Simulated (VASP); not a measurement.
CO: single point with LDA

The system is CO, in a box.

```
C O
1.0
    12.00000    0.00000    0.00000
     0.00000   12.50000    0.00000
     0.00000    0.00000   14.00000
C O
1 1
Direct
  0.50000 0.49600 0.42874
  0.50000 0.49600 0.50983
```

```json
{"Program": "VASP 6.6.1", "Task": "single point", "Functional": "LDA", "Potentials or basis": "VASP PAW LDA potentials, release 64 (C, O)", "Cutoff": "520 eV", "k mesh": "1 × 1 × 1", "Occupations": "gaussian, width 0.01 eV", "Spin": "no spin polarisation"}
```

```yaml
Largest_force: 0.026 eV/Å
Gap_between_the_frontier_levels: 6.79 eV
```

Forces in eV/Å, atoms in the order of the input:
```
C    0.000  0.000  0.026
O    0.000  0.000 -0.026
```

Levels at points of the mesh, in eV from the valence-band top:
```csv
k point,band 1,band 2,band 3,band 4,band 5,band 6,band 7,band 8,band 9,band 10
"(0.00, 0.00, 0.00)",-20.23,-4.98,-2.96,-2.96,0.00,6.79,6.79,8.94,9.63,9.73
```

Run time: 75 s on 1 thread of Intel Xeon 8481C, with other jobs on the host, peak memory 0.96 GiB.
